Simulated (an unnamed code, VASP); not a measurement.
# PbSe: VASP beside the unnamed code

```xyz
2
Lattice="0.0306 3.0606 3.0606 3.0606 0.0306 3.0606 3.0913 3.0913 0.0000" Properties=species:S:1:pos:R:3 pbc="T T T"
Pb    0.0000    0.0000    0.0000
Se    3.0913    3.0913    3.0606
```

Alike in both runs: task single point; functional PBE; k mesh 6 × 6 × 6; occupations gaussian, width 0.02 eV; no spin polarisation.

|  | VASP | unnamed code |
| --- | --- | --- |
| version | VASP 6.6.1 | unnamed code |
| potentials or method | VASP PAW PBE potentials, release 64 (Pb_d, Se), cutoff 500 eV | plane waves, PAW |
| valence electrons in the cell | 20 | 30 |

```csv
,VASP,unnamed code,unnamed code less VASP
pressure (GPa),2.4,2.4,+0.02
"traceless stress, the component that is largest in VASP (GPa)",-0.34,-0.34,0.000
```

The functional is the same, so the differences come from potentials, cutoffs and numerics. VASP's potentials hold 20 valence electrons a cell and the unnamed code's 30, so a difference there can come from the potentials and not from the codes.

Neither program's run includes spin-orbit coupling.
